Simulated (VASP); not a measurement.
# Pt (Pm-3m) in VASP: single point with PBE

Aim: the single point of Pt with PBE.

All numbers are computed with VASP 6.6.1; they aren't measurements. Logs are shortened: lines on timing, memory, paths and dates and some standing lists are left out, and cuts for length are marked.

**1. The cell of the first run**

The structure is cubic, space group Pm-3m (No. 221). Conventional cell: a = 2.416 Å, b = 2.416 Å, c = 2.416 Å, α = 90.00°, β = 90.00°, γ = 90.00°. Pt (site symmetry m-3m) has 6 Pt at 2.42 Å within 3.2 Å.

This isn't the form of Pt at room conditions, which is fcc.

**2. Single point, PBE, non-collinear spin, zero start, spin-orbit coupling**

Contents of INCAR:

```
SYSTEM = Pt
ALGO = Normal
EDIFF = 1E-6
ENCUT = 500
GGA = PE
GGA_COMPAT = .False.
ISIF = 2
ISMEAR = -1
LASPH = .True.
LCHARG = .True.
LMAXMIX = 4
LORBIT = 11
LORBMOM = .True.
LREAL = .False.
LSORBIT = .True.
LVHAR = .True.
LWAVE = .False.
MAGMOM = 0 0 0
NBANDS = 21
NELM = 200
PREC = Accurate
SIGMA = 0.05
```

Contents of KPOINTS:

```
k-points
0
Gamma
  16 16 16
  0 0 0
```

Contents of POSCAR:

```
Pt
1.0
    2.4157591815      0.0000000000      0.0000000000
    0.0000000000      2.4157591815      0.0000000000
    0.0000000000      0.0000000000      2.4157591815
Pt
1
Direct
    0.0000000000      0.0000000000      0.0000000000
```

Potentials or basis: VASP PAW PBE potentials, release 64 (Pt).

The run is started by

```
$ cat potpaw_PBE.64/Pt/POTCAR > POTCAR
$ mpirun -np 1 vasp_ncl > vasp.out
```

OUTCAR:

```text
SYSTEM = Pt
   EDIFF = 1E-6
   ENCUT = 500
   GGA = PE
   ISIF = 2
   ISMEAR = -1
   LASPH = .True.
   LORBIT = 11
   LREAL = .False.
   LSORBIT = .True.
   NELM = 200
   PREC = Accurate

 ion  position               nearest neighbor table
   1  0.000  0.000  0.000-

  LATTYP: Found a simple cubic cell.
 ALAT       =     2.4157591815

  Lattice vectors:

 A1 = (   2.4157591815,   0.0000000000,   0.0000000000)
 A2 = (   0.0000000000,   2.4157591815,   0.0000000000)
 A3 = (   0.0000000000,   0.0000000000,   2.4157591815)

Analysis of symmetry for initial positions (statically):
=====================================================================
 Subroutine PRICEL returns:
 Original cell was already a primitive cell.

 Routine SETGRP: Setting up the symmetry group for a
 simple cubic supercell.

 Subroutine GETGRP returns: Found 48 space group operations
 (whereof 48 operations were pure point group operations)
 out of a pool of 48 trial point group operations.

The static configuration has the point symmetry O_h .

Analysis of symmetry for dynamics (positions and initial velocities):
=====================================================================
 Subroutine PRICEL returns:
 Original cell was already a primitive cell.

 Routine SETGRP: Setting up the symmetry group for a
 simple cubic supercell.

 Subroutine GETGRP returns: Found 48 space group operations
 (whereof 48 operations were pure point group operations)
 out of a pool of 48 trial point group operations.

The dynamic configuration has the point symmetry O_h .

Analysis of structural, dynamic, and magnetic symmetry:
=====================================================================
 Subroutine PRICEL returns:
 Original cell was already a primitive cell.

 Routine SETGRP: Setting up the symmetry group for a
 simple cubic supercell.

 Subroutine GETGRP returns: Found 48 space group operations
 (whereof 48 operations were pure point group operations)
 out of a pool of 48 trial point group operations.

The overall configuration has the point symmetry O_h .

 Subroutine INISYM returns: Found 48 space group operations
 (whereof 48 operations are pure point group operations),
 and found     1 'primitive' translations

----------------------------------------------------------------------------------------

                                     Primitive cell

  volume of cell :      14.0981

  direct lattice vectors                    reciprocal lattice vectors
     2.415759181  0.000000000  0.000000000     0.413948546  0.000000000  0.000000000
     0.000000000  2.415759181  0.000000000     0.000000000  0.413948546  0.000000000
     0.000000000  0.000000000  2.415759181     0.000000000  0.000000000  0.413948546

  length of vectors
     2.415759181  2.415759181  2.415759181     0.413948546  0.413948546  0.413948546

  position of ions in fractional coordinates (direct lattice)
     0.000000000  0.000000000  0.000000000

  ion indices of the primitive-cell ions
   primitive index   ion index
                 1           1

----------------------------------------------------------------------------------------

 KPOINTS: k-points

Automatic generation of k-mesh.
 Grid dimensions read from file:
 generate k-points for:   16   16   16

 Generating k-lattice:

  Cartesian coordinates                     Fractional coordinates (reciprocal lattice)
     0.025871784  0.000000000  0.000000000     0.062500000  0.000000000  0.000000000
     0.000000000  0.025871784  0.000000000     0.000000000  0.062500000  0.000000000
     0.000000000  0.000000000  0.025871784     0.000000000  0.000000000  0.062500000

  Length of vectors
     0.025871784  0.025871784  0.025871784

  Shift w.r.t. Gamma in fractional coordinates (k-lattice)
     0.000000000  0.000000000  0.000000000

[... 44 lines left out ...]
   ISPIN  =      1    spin polarized calculation?
   LNONCOLLINEAR =      T non collinear calculations
   LSORBIT =      T    spin-orbit coupling
   LASPH  =      T    aspherical Exc in radial PAW
   ENCUT  =  500.0 eV  36.75 Ry    6.06 a.u.   4.40  4.40  4.40*2*pi/ulx,y,z
   NELM   =    200;   NELMIN=  2; NELMDL= -5     # of ELM steps
   EDIFF  = 0.1E-05   stopping-criterion for ELM
   LREAL  =      F    real-space projection
   EDIFFG = 0.1E-04   stopping-criterion for IOM
   NSW    =      0    number of steps for IOM
   IBRION =     -1    ionic relax: 0-MD 1-quasi-New 2-CG
   NFREE  =      0    steps in history (QN), initial steepest desc. (CG)
   ISIF   =      2    stress and relaxation
   ISYM   =      2    0-nonsym 1-usesym 2-fastsym
   POTIM  = 0.5000    time-step for ionic-motion
   TEBEG  =    0.0;   TEEND  =   0.0 temperature during run
   PSTRESS=    0.0 pullay stress
   NELECT =      10.0000    total number of electrons
   NUPDOWN=      -1.0000    fix difference up-down
   EMIN   =  10.00;   EMAX   =-10.00  energy-range for DOS
   EFERMI =   0.00;   METHOD = LEGACY
   ISMEAR =    -1;   SIGMA  =   0.05  broadening in eV -4-tet -1-fermi 0-gaus
   EFERMI_NEDOS =   21; number of points for ismear=-14 and -15
   IALGO  =     38    algorithm
   IMIX   =      4    mixing-type and parameters
     AMIX     =   0.40;   BMIX     =  1.00
     AMIX_MAG =   1.60;   BMIX_MAG =  1.00
  volume/ion in A,a.u.               =      14.10        95.14
  Fermi-wavevector in a.u.,A,eV,Ry     =   1.460006  2.759011 29.002402  2.131616
  Thomas-Fermi vector in A             =   2.576506
   LORBIT       =     11    0 simple, 1 ext, 2 COOP (PROOUT), +10 PAW based schemes
   GGA     = PE    functional components
   LHFCALC =     F    Hartree Fock is set to
   AEXX    =    0.0000 exact exchange contribution
   IVDW    =     0    specifies the selected vdW correction
   LEPSILON=     F    determine dielectric tensor
   LRPA    =     F    only Hartree local field effects (RPA)
  energy-cutoff  :      500.00
  volume of cell :       14.10
 maximum number of plane-waves:       740
 NGX is ok and might be reduce to    18

 number of electron      10.0000000 magnetization       0.0000000      0.0000000      0.0000000

 number of electron      10.0000001 magnetization      -0.0000000     -0.0000000      0.0000000

 number of electron      10.0000001 magnetization       0.0000000      0.0000000     -0.0000000

 Free energy of the ion-electron system (eV)
  ---------------------------------------------------
  ext. energy  EPLUGINS =         0.00000000
  ---------------------------------------------------
  free energy    TOTEN  =        -5.19893523 eV

  energy without entropy =       -5.19152335  energy(sigma->0) =       -5.19522929

 E-fermi :  12.7656     XC(G=0): -13.7471

 val. band max:       12.7568412815   @ k =   0.0625   0.0625   0.0000
 cond. band min:      12.7742960751   @ k =   0.3750   0.2500   0.0625
 fundamental gap:      0.0174547936
 Fermi energy:        12.7655838114

 k-point     1 :       0.0000    0.0000    0.0000
  band No.  band energies     occupation
      1       1.7823      1.00000
      2       1.7823      1.00000
      3       4.5576      1.00000
      4       4.5576      1.00000
      5       4.5576      1.00000
      6       4.5576      1.00000
[... 565 lines left out ...]
     20      33.8196      0.00000
     21      37.6380      0.00000

 [... further k-points ...]

------------------------ aborting loop because EDIFF is reached ----------------------------------------

  FORCE on cell =-STRESS in cart. coord.  units (eV):
  Direction    XX          YY          ZZ          XY          YZ          ZX
  --------------------------------------------------------------------------------------
  -------------------------------------------------------------------------------------
  Total        7.7485369      7.7485369      7.7485369      0.0000000      0.0000000     -0.0000000
  in kB      880.5811244    880.5811244    880.5811244      0.0000000      0.0000000     -0.0000000
  external PRESSURE =     880.5811244 kB  Pullay stress =       0.0000000 kB

 VOLUME and BASIS-vectors are now :
 -----------------------------------------------------------------------------
  energy-cutoff  :      500.00
  volume of cell :       14.10
      direct lattice vectors                 reciprocal lattice vectors
     2.415759181  0.000000000  0.000000000     0.413948546  0.000000000  0.000000000
     0.000000000  2.415759181  0.000000000     0.000000000  0.413948546  0.000000000
     0.000000000  0.000000000  2.415759181     0.000000000  0.000000000  0.413948546

 POSITION                                       TOTAL-FORCE (eV/Angst)
 -----------------------------------------------------------------------------------
      0.00000      0.00000      0.00000         0.000000      0.000000      0.000000
 -----------------------------------------------------------------------------------
    total drift:                               -0.000000      0.000000      0.000000

  FREE ENERGIE OF THE ION-ELECTRON SYSTEM (eV)
  ---------------------------------------------------
  free  energy   TOTEN  =        -5.1989352334 eV

  energy  without entropy=       -5.1915233522  energy(sigma->0) =       -5.19522929

 orbital moment (x)

 # of ion     p       d       tot
 ----------------------------------------
  1         0.000   0.000   0.000
 ----------------------------------------
            0.000   0.000   0.000

 orbital moment (y)

 # of ion     p       d       tot
 ----------------------------------------
  1         0.000  -0.000  -0.000
 ----------------------------------------
            0.000  -0.000  -0.000

 orbital moment (z)

 # of ion     p       d       tot
 ----------------------------------------
  1         0.000   0.000   0.000
 ----------------------------------------
            0.000   0.000   0.000

 Spin-Orbit-Coupling matrix elements

 Ion:    1  E_soc:     -0.7871323
 l=   1
     0.0000000    -0.0440903    -0.0440903
    -0.0440903     0.0000000    -0.0440903
    -0.0440903    -0.0440903     0.0000000
 l=   2
     0.0000000    -0.0278313     0.0000000    -0.0278313    -0.0592671
    -0.0278313     0.0000000    -0.0444504    -0.0278313    -0.0148168
     0.0000000    -0.0444504     0.0000000    -0.0444504     0.0000000
    -0.0278313    -0.0278313    -0.0444504     0.0000000    -0.0148168
    -0.0592671    -0.0148168     0.0000000    -0.0148168     0.0000000
 l=   3
     0.0000000     0.0000000     0.0000000     0.0000000     0.0000000     0.0000000     0.0000000
     0.0000000     0.0000000     0.0000000     0.0000000     0.0000000     0.0000000     0.0000000
     0.0000000     0.0000000     0.0000000     0.0000000     0.0000000     0.0000000     0.0000000
     0.0000000     0.0000000     0.0000000     0.0000000     0.0000000     0.0000000     0.0000000
     0.0000000     0.0000000     0.0000000     0.0000000     0.0000000     0.0000000     0.0000000
     0.0000000     0.0000000     0.0000000     0.0000000     0.0000000     0.0000000     0.0000000
     0.0000000     0.0000000     0.0000000     0.0000000     0.0000000     0.0000000     0.0000000

 total charge

# of ion       s       p       d       tot
------------------------------------------
    1        0.864   0.783   8.264   9.911

 magnetization (x)

# of ion       s       p       d       tot
------------------------------------------
    1        0.000   0.000   0.000   0.000

 magnetization (y)

# of ion       s       p       d       tot
------------------------------------------
    1        0.000  -0.000  -0.000  -0.000

 magnetization (z)

# of ion       s       p       d       tot
------------------------------------------
    1       -0.000  -0.000   0.000  -0.000
```

It took 67 s on 1 thread of Intel Xeon 8481C, shared host; peak memory 0.19 GiB.

What came out:

```
Free energy                                           : -5.1989 eV
Pressure                                              : 88.1 GPa
Net moment                                            : 0.00 μB per cell
Valence electrons inside the program's atomic spheres : Pt 9.91
```

Moments on the atoms (μB; x, y, z):
```
Pt  0.00 0.00 0.00
```

Caveat: the cell stands under pressure.
